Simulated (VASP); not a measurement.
AuI3:

```
CELL_PARAMETERS angstrom
5.69297 0.00000 0.00000
0.00000 5.69297 0.00000
0.00000 0.00000 5.69297
ATOMIC_POSITIONS crystal
Au 0.00000 0.00000 0.00000
I 0.50000 0.00000 0.00000
I 0.00000 0.00000 0.50000
I 0.00000 0.50000 0.00000
```

Base run:

- Program: VASP 6.6.1
- Functional: PBE
- Potentials or basis: VASP PAW PBE potentials, release 64 (Au, I)
- Cutoff: 520 eV
- k mesh: 6 × 6 × 6
- Occupations: gaussian, width 0.05 eV
- Spin: no spin polarisation

Its results: band gap on the k mesh zero (bands 16 and 17 overlap by 2.19 eV); pressure -0.1 GPa.

**Question.** The run is repeated on the same cell with these changes: functional from PBE to LDA; potentials or basis from VASP PAW PBE potentials, release 64 (Au, I) to VASP PAW LDA potentials, release 64 (Au, I). What comes out?

**Answer.** Band gap on the k mesh zero (bands 16 and 17 overlap by 2.16 eV); pressure -2.7 GPa.

Caveats: spin-orbit coupling is left out, which moves the levels of the heavy elements.

Wall-clock times with 4 atoms in the input: PBE single point, 34 s; LDA single point, 37 s. They ran on one MPI rank of Intel Xeon 6975P-C (Granite Rapids). Launch command: `mpirun -np 1 vasp_std > vasp.out`. Each time covers all that its run computed. The hosts were shared, so the times are rough.
